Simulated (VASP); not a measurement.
Set up this calculation in VASP 6.6.1, as the native input.

- Task: single point
- Functional: PBE
- Potentials or basis: VASP PAW PBE potentials, release 64 (K_sv)
- Cutoff: 520 eV
- k mesh: 9 × 9 × 1
- Occupations: gaussian, width 0.1 eV
- Spin: no spin polarisation
- Dipole correction: no
- Further INCAR settings: ALGO = Fast; EDIFF = 1e-06; NBANDS = 50

The structure of K lies in POSCAR:

```
K
1.0
    4.6250454692      0.0000000000      0.0000000000
   -2.3125227346      4.1075856167      0.0000000000
    0.0000000000      0.0000000000     34.6158316660
K
9
Direct
    0.0000000000      0.0000000000      0.0000000000
    0.0000000000      0.0000000000      0.7777896043
    0.3333333333      0.6666666667      0.8888770624
    0.6666666667      0.3333333333      0.3333333333
    0.6666666667      0.3333333333      0.1111229376
    0.0000000000      0.0000000000      0.2222103957
    0.3333333333      0.6666666667      0.6666666667
    0.3333333333      0.6666666667      0.4444562709
    0.6666666667      0.3333333333      0.5555437291
```

This cell differs from its parent crystal: uniaxial strain along a: -2.0 %, then relaxed in part.

These files were run (other wordings do the same):

INCAR

```
SYSTEM = K
ALGO = Fast ; EDIFF = 1E-6
ENCUT = 520 ; GGA = PE
ISIF = 2 ; ISMEAR = 0
LASPH = .True. ; LCHARG = .False.
LREAL = .False. ; LWAVE = .False.
NBANDS = 50 ; NELM = 100
PREC = Accurate ; SIGMA = 0.1
```

KPOINTS

```
k-points
0
Gamma
  9 9 1
  0 0 0
```

Potentials or basis: VASP PAW PBE potentials, release 64 (K_sv).

The run is started by

```console
$ cat potpaw_PBE.64/K_sv/POTCAR > POTCAR
$ mpirun -np 1 vasp_std > vasp.out
```

Results of the run:

```
Pressure      : 0.0 GPa
Largest force : 0.006 eV/Å
```

Caveat: the cell differs from its parent crystal (uniaxial strain along a: -2.0 %, then relaxed in part).

Run time: 14 min on 1 thread of Intel(R) Xeon(R) Platinum 8559C (Emerald Rapids), with other jobs on the host, peak memory 1 GiB.
